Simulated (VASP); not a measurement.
Set up this calculation in VASP 6.6.1, as the native input.

```
Task                   : relaxation of cell and atoms
Functional             : PBE
Potentials or basis    : VASP PAW PBE potentials, release 64 (Al, B, As)
Cutoff                 : 600 eV
k mesh                 : 12 × 12 × 2
Occupations            : gaussian, width 0.01 eV
Spin                   : no spin polarisation
Dipole correction      : no
Further INCAR settings : ALGO = Normal; EDIFF = 1e-06; IBRION = 2; EDIFFG = -0.01; NSW = 100; ISIF = 3
```

The structure of AlB2As3 lies in POSCAR:

```
AlB2As3
1.0
    3.5816515026      0.0000000000      0.0000000000
   -1.7908257513      3.1018011887      0.0000000000
    0.0000000000      0.0000000000     18.2341612690
Al B As
2 4 6
Direct
    0.3333333333      0.6666666667      0.0019359334
    0.6666666667      0.3333333333      0.5019359334
    0.3333333333      0.6666666667      0.3275116968
    0.3333333333      0.6666666667      0.6752158450
    0.6666666667      0.3333333333      0.1752158450
    0.6666666667      0.3333333333      0.8275116968
    0.3333333333      0.6666666667      0.1381733536
    0.3333333333      0.6666666667      0.4421663170
    0.3333333333      0.6666666667      0.7909968642
    0.6666666667      0.3333333333      0.2909968642
    0.6666666667      0.3333333333      0.6381733536
    0.6666666667      0.3333333333      0.9421663170
```

These files were run (other wordings do the same):

INCAR

```
SYSTEM = AlB2As3
PREC = Accurate ; ENCUT = 600
EDIFF = 1E-6 ; ISMEAR = 0
SIGMA = 0.01 ; LREAL = .False.
LASPH = .True. ; NELM = 100
ALGO = Normal ; ISIF = 3
LWAVE = .False. ; LCHARG = .False.
GGA = PE ; IBRION = 2
NSW = 100 ; EDIFFG = -0.01
```

KPOINTS

```
regular mesh
0
Gamma
  12 12 2
  0 0 0
```

Potentials or basis: VASP PAW PBE potentials, release 64 (Al, B, As).

Launch:

```sh
$ cat potpaw_PBE.64/Al/POTCAR potpaw_PBE.64/B/POTCAR potpaw_PBE.64/As/POTCAR > POTCAR
$ mpirun -np 1 vasp_std > vasp.out
```

Results of the run:

The relaxed volume is 16.93 Å³/atom, the relaxed cell is a = 3.583 Å, b = 3.583 Å, c = 18.271 Å, α = 90.00°, β = 90.00°, γ = 120.00° and the space group after relaxing (to 0.1 Å) is P6_3mc (No. 186). The energy gained by relaxing is 0.1 meV/atom. The ionic steps are 5 and the pressure after relaxing is 0.0 GPa. The largest force after relaxing is 0.005 eV/Å and the band gap on the k mesh is 0.14 eV (least direct gap 0.39 eV).

Caveat: semilocal functionals underestimate gaps, and a narrow one can read as zero.

Wall time 29 min on 1 thread of Intel Xeon 8259CL, on a shared host, peak memory 0.55 GiB.
